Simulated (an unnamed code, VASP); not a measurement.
## One calculation of Ni3Ge, two programs

Contents of POSCAR:

```
Ni3Ge
1.0
    3.5303341067      0.0000000000      0.0000000000
    0.0000000000      3.5303341067      0.0000000000
    0.0000000000      0.0000000000      3.5303341067
Ni Ge
3 1
Direct
    0.5000000000      0.0000000000      0.5000000000
    0.0000000000      0.5000000000      0.5000000000
    0.5000000000      0.5000000000      0.0000000000
    0.0000000000      0.0000000000      0.0000000000
```

File INCAR.step1:

```
ALGO = Normal
EDIFF = 1E-5
EDIFFG = -0.005
ENCUT = 660
GGA = PE
GGA_COMPAT = F
IBRION = 2
ISIF = 3
ISMEAR = 0
LASPH = T
LCHARG = F
LREAL = F
LWAVE = T
NELM = 120
NELMIN = 4
NSW = 100
PREC = Accurate
SIGMA = 0.1
```

Contents of INCAR.step2:

```
ALGO = Normal
EDIFF = 1E-7
EDIFFG = -0.01
ENCUT = 660
GGA_COMPAT = F
IBRION = 2
ISIF = 3
ISMEAR = 0
ISTART = 1
LASPH = T
LCHARG = F
LMIXTAU = T
LREAL = F
LWAVE = F
METAGGA = R2SCAN
NELM = 120
NELMIN = 4
NSW = 80
PREC = Accurate
SIGMA = 0.1
```

KPOINTS

```
k-points
0
Gamma
  12 12 12
```

Input for the unnamed code:

```yaml
crystal:
  lattice:
    - [3.5303341067, 0.0, 0.0]
    - [0.0, 3.5303341067, 0.0]
    - [0.0, 0.0, 3.5303341067]
  atoms:
    - { symbol: Ni, position: [0.5, 0.0, 0.5] }
    - { symbol: Ni, position: [0.0, 0.5, 0.5] }
    - { symbol: Ni, position: [0.5, 0.5, 0.0] }
    - { symbol: Ge, position: [0.0, 0.0, 0.0] }
basis:
  ecutwfc: 500
kpoints:
  mp_grid: { grid: [12, 12, 12] }
hamiltonian:
  xc: r2scan
scf:
  occupations: { method: gaussian, width: 0.1 }
output:
  forces: true
  stress: true
  eigenvalues: true
relax:
  adjacent_minimum: "off"
  f_tol: 0.01
  max_steps: 60
  cell: { stress_tol: 0.05 }
```

Alike in both runs: task relaxation of cell and atoms; functional r2SCAN; k mesh 12 × 12 × 12; occupations gaussian, width 0.1 eV; no spin polarisation.

```csv
,VASP,unnamed code
version,VASP 6.6.1,unnamed code
potentials or method,"VASP PAW PBE potentials, release 64 (Ni, Ge_d)","scalar-relativistic, plane waves, PAW"
plane-wave cutoff (eV),660,500
valence electrons in the cell,44,68
```

|  | VASP | unnamed code | unnamed code less VASP |
| --- | --- | --- | --- |
| gap on the k mesh at the Fermi level, each at its own relaxed structure (eV) | none | none | - |
| relaxed volume (Å³/atom) | 11.03 | 11.02 | -0.007 |
| relaxed length of the cell vector where the two differ most in proportion (Å) | 3.533 | 3.533 | -0.0008 |

VASP's potentials were made for PBE, not for r2SCAN. A gap of «none» marks a metal or a gap that the smearing closes. VASP's potentials hold 44 valence electrons a cell and the unnamed code's 68, so a difference there can come from the potentials and not from the codes.

Cost of the runs:

- unnamed code: 141 s of wall time on 1 thread of an Intel Xeon at 2.5 GHz (Skylake/Cascade Lake), started by `dft run input.yaml --threads 1 --pin off --max-ram 2560MiB --backend cpu --events-out ev --progress --plain --runs-dir out`.

Each run was timed once on a host shared with other jobs, which can slow it. The unnamed code's time covers its whole relaxation, of 4 steps. The unnamed code was a development build. These times show the scale of the cost.
